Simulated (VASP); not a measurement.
Write the native input for VASP 6.6.1 that does the following.

```
Task                   : single point
Functional             : PBE
Potentials or basis    : VASP PAW PBE potentials, release 64 (Na_pv, Te, Tl_d)
Cutoff                 : 520 eV
k mesh                 : 4 × 4 × 4
Occupations            : fermi-dirac, width 0.02 eV
Spin                   : no spin polarisation
Dipole correction      : no
Further INCAR settings : ALGO = Normal; EDIFF = 1e-06; NBANDS = 24
```

The structure of NaTlTe2 lies in POSCAR:

```
NaTlTe2
1.0
    4.6552170059      0.0000000000      0.0000000000
    0.0000000000      4.6552170059      0.0000000000
    0.0000000000      0.0000000000      7.3927276244
Na Te Tl
1 2 1
Direct
    0.0000000000      0.0000000000      0.0000000000
    0.0000000000      0.5000000000      0.2678112329
    0.5000000000      0.0000000000      0.7321887671
    0.5000000000      0.5000000000      0.5000000000
```

These files were run (other wordings do the same):

INCAR

```
  ALGO = Normal
  EDIFF = 1E-6
  ENCUT = 520
  GGA = PE
  ISIF = 2
  ISMEAR = -1
  LASPH = T
  LCHARG = T
  LELF = T
  LREAL = F
  LVHAR = T
  LWAVE = F
  NBANDS = 24
  NELM = 100
  PREC = Accurate
  SIGMA = 0.02
```

KPOINTS

```
k-points
0
Gamma
  4 4 4
```

Potentials or basis: VASP PAW PBE potentials, release 64 (Na_pv, Te, Tl_d).

The run is started by

```sh
$ cat potpaw_PBE.64/Na_pv/POTCAR potpaw_PBE.64/Te/POTCAR potpaw_PBE.64/Tl_d/POTCAR > POTCAR
$ mpirun -np 1 vasp_std > vasp.out
```

It gave:

The pressure is 0.8 GPa. The largest force is 0.094 eV/Å. The band gap on the k mesh is 0.05 eV.

Caveat: the smearing spreads over this small gap; spin-orbit coupling is left out, which moves the levels of the heavy elements.

Wall time 93 s on 1 thread of Oxide Virtual Turin-like Processor, on a shared host, peak memory 0.26 GiB.
